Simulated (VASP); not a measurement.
# Zn2Ga2O3 (P3m1) in VASP: notebook, part 2 of 2

VASP 6.6.1. The steps go on from the part before.

## (4) Single point, PBE

This run uses another cell than the first one, of 15.25 Å³/atom.

The input, INCAR:

```
SYSTEM = Zn2Ga2O3
ALGO = Normal
EDIFF = 1E-6
ENCUT = 520
GGA = PE
ISIF = 2
ISMEAR = 0
LASPH = .TRUE.
LCHARG = .FALSE.
LREAL = .FALSE.
LWAVE = .FALSE.
NBANDS = 43
NELM = 80
PREC = Accurate
SIGMA = 0.2
```

The input, KPOINTS:

```
k-points
0
G
  12 12 2
  0 0 0
```

The input, POSCAR:

```
Zn2Ga2O3
1.0
    3.0310482523      0.0000000000      0.0000000000
   -1.5155241262      2.6249647866      0.0000000000
    0.0000000000      0.0000000000     13.4177808226
Zn Ga O
2 2 3
Direct
    1.0000000000      1.0000000000      0.6445035525
    0.6666666667      0.3333333333      0.8121577376
    0.0000000000      1.0000000000      0.3168397560
    0.6666666667      0.3333333333      0.0871172406
    1.0000000000      0.0000000000      0.1798777899
    0.6666666667      0.3333333333      0.3687766901
    0.3333333333      0.6666666667      0.0257272333
```

Potentials or basis: VASP PAW PBE potentials, release 64 (Zn, Ga_d, O).

Launch:

```bash
> cat potpaw_PBE.64/Zn/POTCAR potpaw_PBE.64/Ga_d/POTCAR potpaw_PBE.64/O/POTCAR > POTCAR
> mpirun -np 1 vasp_std > vasp.out
```

OUTCAR:

```text
SYSTEM = Zn2Ga2O3
   EDIFF = 1E-6
   ENCUT = 520
   GGA = PE
   ISIF = 2
   ISMEAR = 0
   LASPH = .TRUE.
   LREAL = .FALSE.
   NELM = 80
   PREC = Accurate

 ion  position               nearest neighbor table
   1  0.000  0.000  0.645-   2 2.85   2 2.85   2 2.85
   2  0.667  0.333  0.812-   1 2.85   1 2.85   1 2.85
   3  0.000  0.000  0.317-   5 1.84   6 1.88   6 1.88   6 1.88
   4  0.667  0.333  0.087-   7 1.93   7 1.93   7 1.93   5 2.15   5 2.15   5 2.15
   5  0.000  0.000  0.180-   3 1.84   4 2.15   4 2.15   4 2.15
[... 1316 lines left out ...]
  -------------------------------------------------------------------------------------
  Total        0.3964609      0.3964609      0.0608260     -0.0000000     -0.0000000      0.0000000
  in kB        5.9499576      5.9499576      0.9128574     -0.0000000     -0.0000000      0.0000000
  external PRESSURE =       4.2709242 kB  Pullay stress =       0.0000000 kB

 VOLUME and BASIS-vectors are now :
 -----------------------------------------------------------------------------
  energy-cutoff  :      520.00
  volume of cell :      106.76
      direct lattice vectors                 reciprocal lattice vectors
     3.031048252  0.000000000  0.000000000     0.329918865  0.190478746  0.000000000
    -1.515524126  2.624964787  0.000000000     0.000000000  0.380957491  0.000000000
     0.000000000  0.000000000 13.417780823     0.000000000  0.000000000  0.074527972

 POSITION                                       TOTAL-FORCE (eV/Angst)
 -----------------------------------------------------------------------------------
      0.00000      0.00000      8.64781         0.000000     -0.000000      0.060950
      1.51552      0.87499     10.89735        -0.000000     -0.000000     -0.052973
      0.00000      0.00000      4.25129         0.000000      0.000000      0.017389
      1.51552      0.87499      1.16892         0.000000     -0.000000      0.015781
      0.00000      0.00000      2.41356         0.000000     -0.000000     -0.017130
      1.51552      0.87499      4.94816        -0.000000     -0.000000      0.041886
     -0.00000      1.74998      0.34520        -0.000000     -0.000000     -0.065902
 -----------------------------------------------------------------------------------
    total drift:                               -0.000000     -0.000000     -0.001169

  FREE ENERGIE OF THE ION-ELECTRON SYSTEM (eV)
  ---------------------------------------------------
  free  energy   TOTEN  =       -30.6513287375 eV

  energy  without entropy=      -30.6212449615  energy(sigma->0) =      -30.63628685
```

OSZICAR:

```text
N       E                     dE             d eps       ncg     rms          rms(c)
DAV:   1     0.726758701524E+03    0.72676E+03   -0.32504E+04  3415   0.258E+03
DAV:   2     0.101269831650E+03   -0.62549E+03   -0.58705E+03  3412   0.621E+02
DAV:   3    -0.268624325099E+02   -0.12813E+03   -0.12561E+03  3688   0.217E+02
DAV:   4    -0.359726222672E+02   -0.91102E+01   -0.89971E+01  4160   0.599E+01
DAV:   5    -0.361880839400E+02   -0.21546E+00   -0.21461E+00  3866   0.819E+00    0.133E+01
DAV:   6    -0.307445837219E+02    0.54435E+01   -0.22013E+01  5058   0.449E+01    0.492E+00
DAV:   7    -0.307031953330E+02    0.41388E-01   -0.20451E+00  3657   0.137E+01    0.303E+00
DAV:   8    -0.306612741390E+02    0.41921E-01   -0.50299E-01  4519   0.688E+00    0.911E-01
DAV:   9    -0.306493649038E+02    0.11909E-01   -0.78215E-02  4592   0.486E+00    0.205E-01
DAV:  10    -0.306508336697E+02   -0.14688E-02   -0.19968E-02  3747   0.131E+00    0.125E-01
DAV:  11    -0.306512345556E+02   -0.40089E-03   -0.22197E-03  3842   0.514E-01    0.562E-02
DAV:  12    -0.306513167073E+02   -0.82152E-04   -0.37661E-04  3772   0.241E-01    0.170E-02
DAV:  13    -0.306513232426E+02   -0.65352E-05   -0.74311E-05  4266   0.113E-01    0.117E-02
DAV:  14    -0.306513283075E+02   -0.50649E-05   -0.26580E-05  4048   0.444E-02    0.479E-03
DAV:  15    -0.306513287375E+02   -0.43002E-06   -0.31231E-06  3324   0.211E-02
   1 F= -.30651329E+02 E0= -.30636287E+02  d E =-.300838E-01
```

Run time: 73 s. Hardware: 1 thread of Intel Xeon 6975P-C (Granite Rapids), shared host; peak memory 0.3 GiB.

Results:

```
Free energy            : -30.6513 eV
Pressure               : 0.4 GPa
Largest force          : 0.066 eV/Å
Band gap on the k mesh : zero (bands 34 and 35 overlap by 1.28 eV)
```

Forces on the atoms (eV/Å):
```
Zn   0.000  0.000  0.061
Zn   0.000  0.000 -0.053
Ga   0.000  0.000  0.017
Ga   0.000  0.000  0.016
O    0.000  0.000 -0.017
O    0.000  0.000  0.042
O    0.000  0.000 -0.066
```

## (5) Single point, PBE

This run uses another cell than the first one, of 15.31 Å³/atom.

The input, INCAR:

```
PREC = Accurate ; ENCUT = 520
EDIFF = 1E-6 ; ISMEAR = 0
SIGMA = 0.1 ; LREAL = False
LASPH = True ; NELM = 100
ALGO = Fast ; ISIF = 2
LWAVE = False ; LCHARG = True
GGA = PE ; LELF = True
LVHAR = True ; NBANDS = 43
```

The input, KPOINTS:

```
Automatic mesh
0
Gamma
  12 12 4
```

The input, POSCAR:

```
Zn2Ga2O3
1.0
    3.0471065644      0.0000000000      0.0000000000
   -1.5235532822      2.6388716928      0.0000000000
    0.0000000000      0.0000000000     13.3285542750
Zn Ga O
2 2 3
Direct
    0.0000000000      0.0000000000      0.6571710227
    0.6666666667      0.3333333333      0.8104052850
    0.0000000000      0.0000000000      0.3155329973
    0.6666666667      0.3333333333      0.0846959767
    0.0000000000      0.0000000000      0.1774118743
    0.6666666667      0.3333333333      0.3668096567
    0.3333333333      0.6666666667      0.0229731875
```

Potentials or basis: VASP PAW PBE potentials, release 64 (Zn, Ga_d, O).

Launch:

```bash
> cat potpaw_PBE.64/Zn/POTCAR potpaw_PBE.64/Ga_d/POTCAR potpaw_PBE.64/O/POTCAR > POTCAR
> mpirun -np 1 vasp_std > vasp.out
```

OUTCAR:

```text
PREC = Accurate
   ENCUT = 520
   EDIFF = 1E-6
   ISMEAR = 0
   LREAL = False
   LASPH = True
   NELM = 100
   ISIF = 2
   GGA = PE

 ion  position               nearest neighbor table
   1  0.000  0.000  0.657-   2 2.70   2 2.70   2 2.70
   2  0.667  0.333  0.810-   1 2.70   1 2.70   1 2.70
   3  0.000  0.000  0.316-   5 1.84   6 1.89   6 1.89   6 1.89
   4  0.667  0.333  0.085-   7 1.94   7 1.94   7 1.94   5 2.15   5 2.15   5 2.15
   5  0.000  0.000  0.177-   3 1.84   4 2.15   4 2.15   4 2.15
   6  0.667  0.333  0.367-   3 1.89   3 1.89   3 1.89
[... 1317 lines left out ...]
  Total        0.3068429      0.3068429      0.1854930      0.0000000     -0.0000000      0.0000000
  in kB        4.5870942      4.5870942      2.7729949      0.0000000     -0.0000000      0.0000000
  external PRESSURE =       3.9823945 kB  Pullay stress =       0.0000000 kB

 VOLUME and BASIS-vectors are now :
 -----------------------------------------------------------------------------
  energy-cutoff  :      520.00
  volume of cell :      107.17
      direct lattice vectors                 reciprocal lattice vectors
     3.047106564  0.000000000  0.000000000     0.328180186  0.189474919  0.000000000
    -1.523553282  2.638871693  0.000000000     0.000000000  0.378949838  0.000000000
     0.000000000  0.000000000 13.328554275     0.000000000  0.000000000  0.075026892

 POSITION                                       TOTAL-FORCE (eV/Angst)
 -----------------------------------------------------------------------------------
      0.00000      0.00000      8.75914        -0.000000     -0.000000     -0.010861
      1.52355      0.87962     10.80153        -0.000000      0.000000      0.012093
      0.00000      0.00000      4.20560        -0.000000     -0.000000      0.013079
      1.52355      0.87962      1.12887         0.000000     -0.000000      0.001020
      0.00000      0.00000      2.36464        -0.000000      0.000000     -0.006357
      1.52355      0.87962      4.88904        -0.000000      0.000000      0.045475
     -0.00000      1.75925      0.30620        -0.000000      0.000000     -0.054448
 -----------------------------------------------------------------------------------
    total drift:                                0.000001      0.000000     -0.003192

  FREE ENERGIE OF THE ION-ELECTRON SYSTEM (eV)
  ---------------------------------------------------
  free  energy   TOTEN  =       -30.6557544047 eV

  energy  without entropy=      -30.6516182170  energy(sigma->0) =      -30.65368631
```

OSZICAR:

```text
N       E                     dE             d eps       ncg     rms          rms(c)
DAV:   1     0.728604628710E+03    0.72860E+03   -0.32434E+04  6213   0.257E+03
DAV:   2     0.101576156889E+03   -0.62703E+03   -0.58900E+03  6278   0.625E+02
DAV:   3    -0.267367936805E+02   -0.12831E+03   -0.12568E+03  6743   0.218E+02
DAV:   4    -0.359857603946E+02   -0.92490E+01   -0.91325E+01  7579   0.605E+01
DAV:   5    -0.362033245136E+02   -0.21756E+00   -0.21659E+00  6849   0.833E+00    0.133E+01
RMM:   6    -0.307519432473E+02    0.54514E+01   -0.16629E+01  7987   0.191E+01    0.464E+00
RMM:   7    -0.307194160623E+02    0.32527E-01   -0.19578E+00  8478   0.741E+00    0.303E+00
RMM:   8    -0.306570660582E+02    0.62350E-01   -0.29347E-01  8216   0.280E+00    0.107E+00
RMM:   9    -0.306544887538E+02    0.25773E-02   -0.99362E-02  8944   0.190E+00    0.313E-01
RMM:  10    -0.306547790936E+02   -0.29034E-03   -0.27787E-02  9022   0.745E-01    0.114E-01
RMM:  11    -0.306554653948E+02   -0.68630E-03   -0.58341E-03  8842   0.361E-01    0.562E-02
RMM:  12    -0.306556769570E+02   -0.21156E-03   -0.18470E-03  9233   0.176E-01    0.154E-02
RMM:  13    -0.306557242843E+02   -0.47327E-04   -0.53873E-04  9115   0.821E-02    0.107E-02
RMM:  14    -0.306557460946E+02   -0.21810E-04   -0.21345E-04  7733   0.438E-02    0.558E-03
RMM:  15    -0.306557514877E+02   -0.53931E-05   -0.63216E-05  6597   0.256E-02    0.278E-03
RMM:  16    -0.306557536407E+02   -0.21529E-05   -0.24759E-05  6087   0.155E-02    0.737E-04
RMM:  17    -0.306557544047E+02   -0.76405E-06   -0.83285E-06  5494   0.102E-02
   1 F= -.30655754E+02 E0= -.30653686E+02  d E =-.413619E-02
```

stdout:

```text
POSCAR found type information on POSCAR ZnGaO
 POSCAR found :  3 types and       7 ions
 scaLAPACK will be used
 LDA part: xc-table for (Slater+PW92), standard interpolation
 POSCAR, INCAR and KPOINTS ok, starting setup
 FFT: planning ... GRIDC
 FFT: planning ... GRID_SOFT
 FFT: planning ... GRID
 WAVECAR not read
 entering main loop
WARNING in EDDRMM: call to ZHEGV failed, returncode =   8  4     40
```

Run time: 6.4 min. Hardware: 1 thread of Oxide Virtual Turin-like, shared host; peak memory 0.38 GiB.

Results:

```yaml
Free_energy: -30.6558 eV
Pressure: 0.4 GPa
Largest_force: 0.054 eV/Å
Band_gap_on_the_k_mesh: zero (bands 34 and 35 overlap by 1.40 eV)
```

Forces in eV/Å, atoms in the order of the input:
```
Zn   0.000  0.000 -0.011
Zn   0.000  0.000  0.012
Ga   0.000  0.000  0.013
Ga   0.000  0.000  0.001
O    0.000  0.000 -0.006
O    0.000  0.000  0.045
O    0.000  0.000 -0.054
```

Stress tensor (GPa, compression positive):
```
0.46 0.00 0.00
0.00 0.46 0.00
0.00 0.00 0.28
```

## (6) Summary

| task | cell | k mesh | cutoff (eV) | smearing | gap on the mesh (eV) | pressure (GPa) | largest force (eV/Å) |
| --- | --- | --- | --- | --- | --- | --- | --- |
| single point | a = 3.032, b = 3.032, c = 13.307 Å, angles 90.0, 90.0, 120.0°, 7 atoms, atomic positions A | 4 × 4 × 1 | 520 | gaussian 0.15 eV | none | 0.5 | 0.06 |
| relaxation of cell and atoms | relaxed from a = 3.080, b = 3.080, c = 10.850 Å, angles 90.0, 90.0, 120.0°, 7 atoms, atomic positions B | 4 × 4 × 1 | 600 | gaussian 0.15 eV | none | 0.1 | 0.06 |
| single point | a = 3.031, b = 3.031, c = 13.418 Å, angles 90.0, 90.0, 120.0°, 7 atoms, atomic positions C | 12 × 12 × 2 | 520 | gaussian 0.2 eV | none | 0.4 | 0.07 |
| single point | a = 3.047, b = 3.047, c = 13.329 Å, angles 90.0, 90.0, 120.0°, 7 atoms, atomic positions D | 12 × 12 × 4 | 520 | gaussian 0.1 eV | none | 0.4 | 0.05 |

Alike in all rows: level PBE; potentials or basis VASP PAW PBE potentials, release 64 (Zn, Ga_d, O); no spin polarisation.

Caveats: some runs use coarse meshes; the volume moved by over 15 % at a fixed basis, so the end points are rough (at least some runs); the relaxation stopped at a loose force limit of 0.08 eV/Å, so its end isn't a converged minimum (at least some runs).

Absolute energies hang on the potentials; compare differences alone.
